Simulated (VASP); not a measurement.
# Rh in VASP: relaxation of the atoms with PBE

Aim: the relaxation of the atoms of Rh with PBE.

Program: VASP 6.6.1. These are calculated values, not measurements. Logs are shortened: lines on timing, memory, paths and dates and some standing lists are left out, and cuts for length are marked.

## Step 1: The cell of the first run

The cell holds a slab with vacuum, 6 atoms: a = 2.708 Å, b = 2.708 Å, c = 26.056 Å, α = 90.00°, β = 90.00°, γ = 120.00°.

## Step 2: Relaxation of the atoms, PBE

The input, INCAR:

```
SYSTEM = Rh
PREC = Accurate
ENCUT = 520
EDIFF = 1E-7
ISMEAR = 0
SIGMA = 0.1
LREAL = .FALSE.
LASPH = .TRUE.
NELM = 100
ALGO = Normal
ISIF = 2
LWAVE = .FALSE.
LCHARG = .FALSE.
LDIPOL = .TRUE.
IDIPOL = 3
DIPOL = 0.5 0.5 0.500
GGA = PE
IBRION = 2
NSW = 80
EDIFFG = -0.02
KPAR = 2
```

The input, KPOINTS:

```
Automatic mesh
0
G
  15 15 1
  0 0 0
```

The input, POSCAR:

```
Rh
1.0
    2.7081750602      0.0000000000      0.0000000000
   -1.3540875301      2.3453484000      0.0000000000
    0.0000000000      0.0000000000     26.0560783861
Rh
6
Direct
    0.6666666667      0.3333333333      0.2878407061
    0.3333333333      0.6666666667      0.3727044236
    0.0000000000      0.0000000000      0.4575681412
    0.6666666667      0.3333333333      0.5424318588
    0.3333333333      0.6666666667      0.6272955764
    0.0000000000      0.0000000000      0.7121592939
```

Potentials or basis: VASP PAW PBE potentials, release 64 (Rh_pv).

Started as:

```console
$ cat potpaw_PBE.64/Rh_pv/POTCAR > POTCAR
$ mpirun -np 2 vasp_std > vasp.out
```

OUTCAR:

```text
SYSTEM = Rh
   PREC = Accurate
   ENCUT = 520
   EDIFF = 1E-7
   ISMEAR = 0
   LREAL = .FALSE.
   LASPH = .TRUE.
   NELM = 100
   ISIF = 2
   GGA = PE
   IBRION = 2
   NSW = 80
   EDIFFG = -0.02

 ion  position               nearest neighbor table
   1  0.667  0.333  0.288-   2 2.71   2 2.71   2 2.71
   2  0.333  0.667  0.373-   1 2.71   1 2.71   1 2.71   3 2.71   3 2.71   3 2.71
   3  0.000  0.000  0.458-   2 2.71   4 2.71   2 2.71   4 2.71   4 2.71   2 2.71
   4  0.667  0.333  0.542-   5 2.71   3 2.71   5 2.71   3 2.71   3 2.71   5 2.71
   5  0.333  0.667  0.627-   6 2.71   6 2.71   6 2.71   4 2.71   4 2.71   4 2.71
   6  0.000  0.000  0.712-   5 2.71   5 2.71   5 2.71

  LATTYP: Found a hexagonal cell.
 ALAT       =     2.7081750602
 C/A-ratio  =     9.6212681259

  Lattice vectors:

 A1 = (   2.7081750602,   0.0000000000,   0.0000000000)
 A2 = (  -1.3540875301,   2.3453484000,   0.0000000000)
 A3 = (   0.0000000000,   0.0000000000,  26.0560783861)

Analysis of symmetry for initial positions (statically):
=====================================================================
 Subroutine PRICEL returns:
 Original cell was already a primitive cell.

 Routine SETGRP: Setting up the symmetry group for a
 hexagonal supercell.

 Subroutine GETGRP returns: Found 12 space group operations
 (whereof  6 operations were pure point group operations)
 out of a pool of 24 trial point group operations.

The static configuration has the point symmetry C_3v.
 The point group associated with its full space group is D_3d.

Analysis of symmetry for dynamics (positions and initial velocities):
=====================================================================
 Subroutine PRICEL returns:
 Original cell was already a primitive cell.

 Routine SETGRP: Setting up the symmetry group for a
 hexagonal supercell.

 Subroutine GETGRP returns: Found 12 space group operations
 (whereof  6 operations were pure point group operations)
 out of a pool of 24 trial point group operations.

The dynamic configuration has the point symmetry C_3v.
 The point group associated with its full space group is D_3d.

 Subroutine INISYM returns: Found 12 space group operations
 (whereof  6 operations are pure point group operations),
 and found     1 'primitive' translations

----------------------------------------------------------------------------------------

                                     Primitive cell

  volume of cell :     165.4982

  direct lattice vectors                    reciprocal lattice vectors
     2.708175060  0.000000000  0.000000000     0.369252348  0.213187943  0.000000000
    -1.354087530  2.345348400  0.000000000     0.000000000  0.426375885  0.000000000
     0.000000000  0.000000000 26.056078386     0.000000000  0.000000000  0.038378761

  length of vectors
     2.708175060  2.708175060 26.056078386     0.426375885  0.426375885  0.038378761

  position of ions in fractional coordinates (direct lattice)
     0.666666667  0.333333333  0.287840706
     0.333333333  0.666666667  0.372704424
     0.000000000  0.000000000  0.457568141
     0.666666667  0.333333333  0.542431859
     0.333333333  0.666666667  0.627295576
     0.000000000  0.000000000  0.712159294

  ion indices of the primitive-cell ions
   primitive index   ion index
                 1           1
                 2           2
                 3           3
                 4           4
                 5           5
                 6           6

----------------------------------------------------------------------------------------

 KPOINTS: Automatic mesh

Automatic generation of k-mesh.
 Grid dimensions read from file:
 generate k-points for:   15   15    1

 Generating k-lattice:

  Cartesian coordinates                     Fractional coordinates (reciprocal lattice)
     0.024616823  0.014212530  0.000000000     0.066666667  0.000000000  0.000000000
     0.000000000  0.028425059  0.000000000     0.000000000  0.066666667  0.000000000
     0.000000000  0.000000000  0.038378761     0.000000000  0.000000000  1.000000000

  Length of vectors
     0.028425059  0.028425059  0.038378761

  Shift w.r.t. Gamma in fractional coordinates (k-lattice)
     0.000000000  0.000000000  0.000000000

 Subroutine IBZKPT returns following result:
 ===========================================

 Found     27 irreducible k-points:

 Following reciprocal coordinates:
            Coordinates               Weight
  0.000000  0.000000  0.000000      1.000000
  0.066667  0.000000  0.000000      6.000000
  0.133333  0.000000  0.000000      6.000000
  0.200000  0.000000  0.000000      6.000000
  0.266667  0.000000  0.000000      6.000000
  0.333333  0.000000  0.000000      6.000000
[... 16 lines left out ...]
  0.333333  0.200000  0.000000     12.000000
  0.400000  0.200000  0.000000      6.000000
 [... further k-points ...]
   k-points           NKPTS =     27   k-points in BZ     NKDIM =     27   number of bands    NBANDS=     54
   number of dos      NEDOS =    301   number of ions     NIONS =      6
   total plane-waves  NPLWV =  78400
   dimension x,y,z NGX =    20 NGY =   20 NGZ =  196
   dimension x,y,z NGXF=    40 NGYF=   40 NGZF=  392
   ions per type =               6
   NGX,Y,Z   is equivalent  to a cutoff of  12.28, 12.28, 12.51 a.u.
   NGXF,Y,Z  is equivalent  to a cutoff of  24.55, 24.55, 25.01 a.u.
 SYSTEM =  Rh
   PREC   = accura    normal or accurate (medium, high low for compatibility)
   ISTART =      0    job   : 0-new  1-cont  2-samecut
   ICHARG =      2    charge: 1-file 2-atom 10-const
   ISPIN  =      1    spin polarized calculation?
   LNONCOLLINEAR =      F non collinear calculations
   LSORBIT =      F    spin-orbit coupling
   LASPH  =      T    aspherical Exc in radial PAW
   ENCUT  =  520.0 eV  38.22 Ry    6.18 a.u.   5.04  5.04 48.45*2*pi/ulx,y,z
   NELM   =    100;   NELMIN=  2; NELMDL= -5     # of ELM steps
   EDIFF  = 0.1E-06   stopping-criterion for ELM
   LREAL  =      F    real-space projection
   EDIFFG = -.2E-01   stopping-criterion for IOM
   NSW    =     80    number of steps for IOM
   IBRION =      2    ionic relax: 0-MD 1-quasi-New 2-CG
   NFREE  =      1    steps in history (QN), initial steepest desc. (CG)
   ISIF   =      2    stress and relaxation
   ISYM   =      2    0-nonsym 1-usesym 2-fastsym
   POTIM  = 0.5000    time-step for ionic-motion
   TEBEG  =    0.0;   TEEND  =   0.0 temperature during run
   PSTRESS=    0.0 pullay stress
   NELECT =      90.0000    total number of electrons
   NUPDOWN=      -1.0000    fix difference up-down
   EMIN   =  10.00;   EMAX   =-10.00  energy-range for DOS
   EFERMI =   0.00;   METHOD = LEGACY
   ISMEAR =     0;   SIGMA  =   0.10  broadening in eV -4-tet -1-fermi 0-gaus
   EFERMI_NEDOS =   21; number of points for ismear=-14 and -15
   IALGO  =     38    algorithm
   IMIX   =      4    mixing-type and parameters
     AMIX     =   0.40;   BMIX     =  1.00
     AMIX_MAG =   1.60;   BMIX_MAG =  1.00
  volume/ion in A,a.u.               =      27.58       186.14
  Fermi-wavevector in a.u.,A,eV,Ry     =   1.336261  2.525167 24.294473  1.785593
  Thomas-Fermi vector in A             =   2.464901
   LORBIT       =      0    0 simple, 1 ext, 2 COOP (PROOUT), +10 PAW based schemes
   GGA     = PE    functional components
   LHFCALC =     F    Hartree Fock is set to
   AEXX    =    0.0000 exact exchange contribution
   IVDW    =     0    specifies the selected vdW correction
   LEPSILON=     F    determine dielectric tensor
   LRPA    =     F    only Hartree local field effects (RPA)
 conjugate gradient relaxation of ions
 non-spin polarized calculation
 Gauss-broadening in eV      SIGMA  =   0.10
  energy-cutoff  :      520.00
  volume of cell :      165.50
 maximum number of plane-waves:      4515
   NGX = 11   NGY = 11   NGZ = 97

 dipolmoment           0.000000      0.000000      0.000000 electrons x Angstroem

--------------------------------------- Ionic step        1  -------------------------------------------

 number of electron      89.9999992 magnetization

 Free energy of the ion-electron system (eV)
  ---------------------------------------------------
  ext. energy  EPLUGINS =         0.00000000
  ---------------------------------------------------
  free energy    TOTEN  =       -41.95835789 eV

  energy without entropy =      -41.91360380  energy(sigma->0) =      -41.93598084

------------------------ aborting loop because EDIFF is reached ----------------------------------------

  FORCE on cell =-STRESS in cart. coord.  units (eV):
  Direction    XX          YY          ZZ          XY          YZ          ZX
  --------------------------------------------------------------------------------------
  -------------------------------------------------------------------------------------
  Total       -2.7572281     -2.7572281     -1.7287218      0.0000000     -0.0000000     -0.0000000
  in kB      -26.6925536    -26.6925536    -16.7356483      0.0000000     -0.0000000     -0.0000000
  external PRESSURE =     -23.3735852 kB  Pullay stress =       0.0000000 kB
[... 305 lines left out ...]
  energy  without entropy=      -41.9310082079  energy(sigma->0) =      -41.95265441

--------------------------------------- Ionic step        9  -------------------------------------------

 number of electron      90.0000001 magnetization

 dipolmoment           0.000000      0.000000     -0.000005 electrons x Angstroem

 Free energy of the ion-electron system (eV)
  ---------------------------------------------------
  ext. energy  EPLUGINS =         0.00000000
  ---------------------------------------------------
  free energy    TOTEN  =       -41.97462799 eV

  energy without entropy =      -41.93123825  energy(sigma->0) =      -41.95293312

 E-fermi :   3.3647     XC(G=0):  -7.7673

 val. band max:        3.3530383737   @ k =   0.2667   0.0667   0.0000
 cond. band min:       3.3800930520   @ k =   0.4667   0.0000   0.0000
 fundamental gap:      0.0270546783
 Fermi energy:         3.3646587939

 k-point     1 :       0.0000    0.0000    0.0000
  band No.  band energies     occupation
      1     -43.6503      2.00000
      2     -43.5497      2.00000
      3     -43.3141      2.00000
      4     -43.1183      2.00000
      5     -43.1183      2.00000
      6     -43.1155      2.00000
[... 1357 lines left out ...]
     53       9.5306      0.00000
     54       9.8232      0.00000

 [... further k-points ...]

------------------------ aborting loop because EDIFF is reached ----------------------------------------

 vacuum level on the upper side and lower side of the slab       (xc-potential included)        -0.115        -0.115

  FORCE on cell =-STRESS in cart. coord.  units (eV):
  Direction    XX          YY          ZZ          XY          YZ          ZX
  --------------------------------------------------------------------------------------
  -------------------------------------------------------------------------------------
  Total       -2.1339058     -2.1339058     -0.0185827      0.0000000      0.0000000      0.0000000
  in kB      -20.6582093    -20.6582093     -0.1798981      0.0000000      0.0000000      0.0000000
  external PRESSURE =     -13.8321055 kB  Pullay stress =       0.0000000 kB

 VOLUME and BASIS-vectors are now :
 -----------------------------------------------------------------------------
  energy-cutoff  :      520.00
  volume of cell :      165.50
      direct lattice vectors                 reciprocal lattice vectors
     2.708175060  0.000000000  0.000000000     0.369252348  0.213187943  0.000000000
    -1.354087530  2.345348400  0.000000000     0.000000000  0.426375885  0.000000000
     0.000000000  0.000000000 26.056078386     0.000000000  0.000000000  0.038378761
[... 12 lines left out ...]
  FREE ENERGIE OF THE ION-ELECTRON SYSTEM (eV)
  ---------------------------------------------------
  free  energy   TOTEN  =       -41.9746279886 eV

  energy  without entropy=      -41.9312382500  energy(sigma->0) =      -41.95293312

 reached required accuracy - stopping structural energy minimisation

 vacuum level on the upper side and lower side of the slab         8.387         8.387
```

Wall time 11 min (2 MPI ranks of Intel Xeon Platinum 8488C (Sapphire Rapids), shared host); peak memory 0.36 GiB.

Results:

```yaml
Free_energy: -41.9746 eV
Energy_gained_by_relaxing: 2.7 meV/atom
Ionic_steps: 9
Largest_force_after_relaxing: 0.007 eV/Å
Band_gap_on_the_k_mesh: zero (bands 45 and 46 overlap by 1.63 eV)
```

Forces in eV/Å, atoms in the order of the input:
```
Rh   0.000  0.000 -0.005
Rh   0.000  0.000  0.007
Rh   0.000  0.000 -0.005
Rh   0.000  0.000  0.005
Rh   0.000  0.000 -0.007
Rh   0.000  0.000  0.005
```

The path:
```csv
step,energy change (eV),largest force (eV/Å),pressure (GPa)
1,0.0000,0.3090,-2.34
2,-0.0120,0.1462,-2.06
3,-0.0138,0.0630,-1.87
4,-0.0138,0.0575,-1.88
5,-0.0144,0.0465,-1.82
6,-0.0156,0.0417,-1.64
7,-0.0154,0.0872,-1.26
8,-0.0159,0.0605,-1.48
9,-0.0163,0.0065,-1.38
```

Final structure:
```
Rh
1.0
     2.70818    0.00000    0.00000
    -1.35409    2.34535    0.00000
     0.00000    0.00000   26.05608
Rh
6
Direct
  0.66667 0.33333 0.28969
  0.33333 0.66667 0.37292
  0.00000 0.00000 0.45720
  0.66667 0.33333 0.54280
  0.33333 0.66667 0.62708
  0.00000 0.00000 0.71031
```

Levels at points of the mesh, in eV from the Fermi level:
```csv
k point,band 42,band 43,band 44,band 45,band 46,band 47
"(0.00, 0.00, 0.00)",-1.00,-1.00,-1.00,-0.99,-0.76,-0.76
```

The gap in the log of VASP goes by the Fermi energy; the results here count the filled bands.